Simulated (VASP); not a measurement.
# Bi (I4/mcm) in VASP: single point with PBEsol

Aim: the single point of Bi with PBEsol.

All numbers are computed with VASP 6.6.1; they aren't measurements. Logs are shortened: lines on timing, memory, paths and dates and some standing lists are left out, and cuts for length are marked.

## 1. The cell of the first run

It takes space group I4/mcm (No. 140, tetragonal). The conventional cell has a = 8.611 Å, b = 8.611 Å, c = 4.144 Å, α = 90.00°, β = 90.00°, γ = 90.00°. Bi (site symmetry m2m) has 9 Bi at 3.25 to 4.14 Å within 4.3 Å.

## 2. Single point, PBEsol

INCAR

```
SYSTEM = Bi
PREC     = Accurate       ! precision mode
ENCUT    = 520            ! plane-wave cutoff, eV
EDIFF    = 1E-7           ! SCF threshold, eV
ISMEAR   = 0              ! smearing method
SIGMA    = 0.1            ! smearing width, eV
LREAL    = .FALSE.        ! projectors in reciprocal space
LASPH    = .TRUE.         ! aspherical terms in the spheres
NELM     = 80             ! most SCF steps
ALGO     = Fast           ! electronic algorithm
ISIF     = 2              ! what is computed and relaxed
LWAVE    = .FALSE.        ! write WAVECAR
LCHARG   = .TRUE.         ! write CHGCAR
GGA      = PS             ! functional
LELF     = .TRUE.         ! ELF
LVHAR    = .TRUE.       
NBANDS   = 38             ! bands
```

KPOINTS

```
Automatic mesh
0
G
  12 12 12
  0 0 0
```

POSCAR

```
Bi
1.0
   -4.3052640796      4.3052640796      2.0719589349
    4.3052640796     -4.3052640796      2.0719589349
    4.3052640796      4.3052640796     -2.0719589349
Bi
4
Direct
    0.8528441718      0.3528441718      0.2056883435
    0.1471558282      0.6471558282      0.7943116564
    0.3528441718      0.1471558282      0.5000000000
    0.6471558282      0.8528441718      0.5000000000
```

Potentials or basis: VASP PAW PBE potentials, release 64 (Bi_d).

The run is started by

```
$ cat potpaw_PBE.64/Bi_d/POTCAR > POTCAR
$ mpirun -np 1 vasp_std > vasp.out
```

OUTCAR:

```text
SYSTEM = Bi
   PREC = Accurate
   ENCUT = 520
   EDIFF = 1E-7
   ISMEAR = 0
   LREAL = .FALSE.
   LASPH = .TRUE.
   NELM = 80
   ISIF = 2
   GGA = PS

 ion  position               nearest neighbor table
   1  0.853  0.353  0.206-   2 3.25   2 3.25   4 3.27   3 3.27   3 3.27   4 3.27   2 3.58
   2  0.147  0.647  0.794-   1 3.25   1 3.25   3 3.27   4 3.27   3 3.27   4 3.27   1 3.58
   3  0.353  0.147  0.500-   4 3.25   4 3.25   2 3.27   2 3.27   1 3.27   1 3.27   4 3.58
   4  0.647  0.853  0.500-   3 3.25   3 3.25   2 3.27   2 3.27   1 3.27   1 3.27   3 3.58

  LATTYP: Found a body centered tetragonal cell.
 ALAT       =     8.6105281592
 C/A-ratio  =     0.4812617523

  Lattice vectors:

 A1 = (  -4.3052640796,   4.3052640796,   2.0719589349)
 A2 = (   4.3052640796,  -4.3052640796,   2.0719589349)
 A3 = (   4.3052640796,   4.3052640796,  -2.0719589349)

Analysis of symmetry for initial positions (statically):
=====================================================================
 Subroutine PRICEL returns:
 Original cell was already a primitive cell.

 Routine SETGRP: Setting up the symmetry group for a
 body centered tetragonal supercell.

 Subroutine GETGRP returns: Found 16 space group operations
 (whereof  8 operations were pure point group operations)
 out of a pool of 16 trial point group operations.

The static configuration has the point symmetry C_4h.
 The point group associated with its full space group is D_4h.

Analysis of symmetry for dynamics (positions and initial velocities):
=====================================================================
 Subroutine PRICEL returns:
 Original cell was already a primitive cell.

 Routine SETGRP: Setting up the symmetry group for a
 body centered tetragonal supercell.

 Subroutine GETGRP returns: Found 16 space group operations
 (whereof  8 operations were pure point group operations)
 out of a pool of 16 trial point group operations.

The dynamic configuration has the point symmetry C_4h.
 The point group associated with its full space group is D_4h.

 Subroutine INISYM returns: Found 16 space group operations
 (whereof  8 operations are pure point group operations),
 and found     1 'primitive' translations

----------------------------------------------------------------------------------------

                                     Primitive cell

  volume of cell :     153.6175

  direct lattice vectors                    reciprocal lattice vectors
    -4.305264080  4.305264080  2.071958935     0.000000000  0.116136894  0.241317524
     4.305264080 -4.305264080  2.071958935     0.116136894  0.000000000  0.241317524
     4.305264080  4.305264080 -2.071958935     0.116136894  0.116136894  0.000000000

  length of vectors
     6.431454845  6.431454845  6.431454845     0.267809495  0.267809495  0.164242371

  position of ions in fractional coordinates (direct lattice)
     0.852844172  0.352844172  0.205688344
     0.147155828  0.647155828  0.794311656
     0.352844172  0.147155828  0.500000000
     0.647155828  0.852844172  0.500000000

  ion indices of the primitive-cell ions
   primitive index   ion index
                 1           1
                 2           2
                 3           3
                 4           4

----------------------------------------------------------------------------------------

 KPOINTS: Automatic mesh

Automatic generation of k-mesh.
 Grid dimensions read from file:
 generate k-points for:   12   12   12

 Generating k-lattice:

  Cartesian coordinates                     Fractional coordinates (reciprocal lattice)
     0.000000000  0.009678075  0.020109794     0.083333333  0.000000000  0.000000000
     0.009678075  0.000000000  0.020109794     0.000000000  0.083333333  0.000000000
     0.009678075  0.009678075  0.000000000     0.000000000  0.000000000  0.083333333

  Length of vectors
     0.022317458  0.022317458  0.013686864

  Shift w.r.t. Gamma in fractional coordinates (k-lattice)
     0.000000000  0.000000000  0.000000000

 Subroutine IBZKPT returns following result:
 ===========================================

 Found    163 irreducible k-points:

 Following reciprocal coordinates:
            Coordinates               Weight
  0.000000  0.000000  0.000000      1.000000
  0.083333 -0.000000  0.000000      8.000000
  0.166667  0.000000  0.000000      8.000000
  0.250000 -0.000000  0.000000      8.000000
  0.333333 -0.000000  0.000000      8.000000
  0.416667  0.000000  0.000000      8.000000
[... 16 lines left out ...]
  0.500000  0.166667 -0.000000     16.000000
 -0.416667  0.166667  0.000000     16.000000
 [... further k-points ...]
   k-points           NKPTS =    163   k-points in BZ     NKDIM =    163   number of bands    NBANDS=     38
   number of dos      NEDOS =    301   number of ions     NIONS =      4
   total plane-waves  NPLWV = 110592
   dimension x,y,z NGX =    48 NGY =   48 NGZ =   48
   dimension x,y,z NGXF=    96 NGYF=   96 NGZF=   96
   ions per type =               4
   NGX,Y,Z   is equivalent  to a cutoff of  12.41, 12.41, 12.41 a.u.
   NGXF,Y,Z  is equivalent  to a cutoff of  24.81, 24.81, 24.81 a.u.
 SYSTEM =  Bi
   PREC   = accura    normal or accurate (medium, high low for compatibility)
   ISTART =      0    job   : 0-new  1-cont  2-samecut
   ICHARG =      2    charge: 1-file 2-atom 10-const
   ISPIN  =      1    spin polarized calculation?
   LNONCOLLINEAR =      F non collinear calculations
   LSORBIT =      F    spin-orbit coupling
   LASPH  =      T    aspherical Exc in radial PAW
   ENCUT  =  520.0 eV  38.22 Ry    6.18 a.u.  11.96 11.96 11.96*2*pi/ulx,y,z
   NELM   =     80;   NELMIN=  2; NELMDL= -5     # of ELM steps
   EDIFF  = 0.1E-06   stopping-criterion for ELM
   LREAL  =      F    real-space projection
   EDIFFG = 0.1E-05   stopping-criterion for IOM
   NSW    =      0    number of steps for IOM
   IBRION =     -1    ionic relax: 0-MD 1-quasi-New 2-CG
   NFREE  =      0    steps in history (QN), initial steepest desc. (CG)
   ISIF   =      2    stress and relaxation
   ISYM   =      2    0-nonsym 1-usesym 2-fastsym
   POTIM  = 0.5000    time-step for ionic-motion
   TEBEG  =    0.0;   TEEND  =   0.0 temperature during run
   PSTRESS=    0.0 pullay stress
   NELECT =      60.0000    total number of electrons
   NUPDOWN=      -1.0000    fix difference up-down
   EMIN   =  10.00;   EMAX   =-10.00  energy-range for DOS
   EFERMI =   0.00;   METHOD = LEGACY
   ISMEAR =     0;   SIGMA  =   0.10  broadening in eV -4-tet -1-fermi 0-gaus
   EFERMI_NEDOS =   21; number of points for ismear=-14 and -15
   IALGO  =     68    algorithm
   IMIX   =      4    mixing-type and parameters
     AMIX     =   0.40;   BMIX     =  1.00
     AMIX_MAG =   1.60;   BMIX_MAG =  1.00
  volume/ion in A,a.u.               =      38.40       259.17
  Fermi-wavevector in a.u.,A,eV,Ry     =   1.196681  2.261399 19.484156  1.432045
  Thomas-Fermi vector in A             =   2.332615
   LORBIT       =      0    0 simple, 1 ext, 2 COOP (PROOUT), +10 PAW based schemes
   GGA     = PS    functional components
   LHFCALC =     F    Hartree Fock is set to
   AEXX    =    0.0000 exact exchange contribution
   IVDW    =     0    specifies the selected vdW correction
   LEPSILON=     F    determine dielectric tensor
   LRPA    =     F    only Hartree local field effects (RPA)
 non-spin polarized calculation
 RMM-DIIS sequential band-by-band and
 Gauss-broadening in eV      SIGMA  =   0.10
  energy-cutoff  :      520.00
  volume of cell :      153.62
 maximum number of plane-waves:      4172
   NGX = 23   NGY = 23   NGZ = 23

 number of electron      60.0000007 magnetization

 Free energy of the ion-electron system (eV)
  ---------------------------------------------------
  ext. energy  EPLUGINS =         0.00000000
  ---------------------------------------------------
  free energy    TOTEN  =       -16.39618078 eV

  energy without entropy =      -16.38402887  energy(sigma->0) =      -16.39010482

 E-fermi :   5.4145     XC(G=0):  -9.0811

 val. band max:        5.4065922464   @ k =  -0.2500   0.5000   0.2500
 cond. band min:       5.4165511136   @ k =   0.5000   0.5000   0.1667
 fundamental gap:      0.0099588671
 Fermi energy:         5.4144668605

 k-point     1 :       0.0000    0.0000    0.0000
  band No.  band energies     occupation
      1     -17.4854      2.00000
      2     -17.4854      2.00000
      3     -17.4563      2.00000
      4     -17.4320      2.00000
      5     -17.4314      2.00000
      6     -17.4314      2.00000
[... 30 lines left out ...]
     37      10.7561      0.00000
     38      11.9238      0.00000

 k-point     2 :       0.0833   -0.0000    0.0000
  band No.  band energies     occupation
      1     -17.4903      2.00000
      2     -17.4872      2.00000
      3     -17.4535      2.00000
      4     -17.4321      2.00000
      5     -17.4251      2.00000
      6     -17.4204      2.00000
[... 30 lines left out ...]
     37      10.2525      0.00000
     38      11.8250      0.00000

 k-point     3 :       0.1667    0.0000    0.0000
  band No.  band energies     occupation
      1     -17.4976      2.00000
      2     -17.4893      2.00000
      3     -17.4465      2.00000
      4     -17.4251      2.00000
      5     -17.4172      2.00000
      6     -17.4052      2.00000
[... 30 lines left out ...]
     37       9.6025      0.00000
     38      11.8999      0.00000

 k-point     4 :       0.2500   -0.0000    0.0000
  band No.  band energies     occupation
      1     -17.4983      2.00000
      2     -17.4882      2.00000
      3     -17.4389      2.00000
      4     -17.4295      2.00000
      5     -17.4118      2.00000
      6     -17.3938      2.00000
[... 30 lines left out ...]
     37       9.7756      0.00000
     38      12.3579      0.00000
[... 703 lines left out ...]
      4     -17.4280      2.00000
      5     -17.4126      2.00000
      6     -17.4024      2.00000
[... 30 lines left out ...]
     37      10.9643      0.00000
     38      11.1825      0.00000

 k-point    23 :       0.5000    0.1667   -0.0000
  band No.  band energies     occupation
      1     -17.4877      2.00000
      2     -17.4762      2.00000
      3     -17.4436      2.00000
      4     -17.4256      2.00000
      5     -17.4020      2.00000
      6     -17.3924      2.00000
[... 30 lines left out ...]
     37      10.8891      0.00000
     38      11.6150      0.00000

 k-point    24 :      -0.4167    0.1667    0.0000
  band No.  band energies     occupation
      1     -17.5049      2.00000
      2     -17.4812      2.00000
      3     -17.4421      2.00000
      4     -17.4223      2.00000
      5     -17.4100      2.00000
      6     -17.3972      2.00000
[... 30 lines left out ...]
     37      10.4411      0.00000
     38      11.9710      0.00000

 [... further k-points ...]
[... 5 lines left out ...]
  --------------------------------------------------------------------------------------
  -------------------------------------------------------------------------------------
  Total       -0.0575897     -0.0575897     -0.0601590      0.0000000      0.0000000      0.0000000
  in kB       -0.6006403     -0.6006403     -0.6274376      0.0000000      0.0000000      0.0000000
  external PRESSURE =      -0.6095727 kB  Pullay stress =       0.0000000 kB

 VOLUME and BASIS-vectors are now :
 -----------------------------------------------------------------------------
  energy-cutoff  :      520.00
  volume of cell :      153.62
      direct lattice vectors                 reciprocal lattice vectors
    -4.305264080  4.305264080  2.071958935     0.000000000  0.116136894  0.241317524
     4.305264080 -4.305264080  2.071958935     0.116136894  0.000000000  0.241317524
     4.305264080  4.305264080 -2.071958935     0.116136894  0.116136894  0.000000000

 POSITION                                       TOTAL-FORCE (eV/Angst)
 -----------------------------------------------------------------------------------
     -1.26709      3.03817      2.07196         0.000530      0.000530     -0.000000
      5.57235      1.26709      0.00000        -0.000530     -0.000530      0.000000
      1.26709      3.03817      0.00000        -0.000530      0.000530      0.000000
      3.03817      1.26709      2.07196         0.000530     -0.000530      0.000000
 -----------------------------------------------------------------------------------
    total drift:                                0.000000      0.000000     -0.000000

  FREE ENERGIE OF THE ION-ELECTRON SYSTEM (eV)
  ---------------------------------------------------
  free  energy   TOTEN  =       -16.3961807768 eV

  energy  without entropy=      -16.3840288659  energy(sigma->0) =      -16.39010482
```

It took 37 min on 1 thread of Intel Xeon 8259CL, shared host; peak memory 0.76 GiB.

Results:

- Free energy: -16.3962 eV
- Pressure: -0.1 GPa
- Band gap on the k mesh: zero (bands 30 and 31 overlap by 2.05 eV)

Caveat: the PAW data sets were made with another functional, which shifts forces and pressure a little; spin-orbit coupling is left out, which moves the levels of the heavy elements.
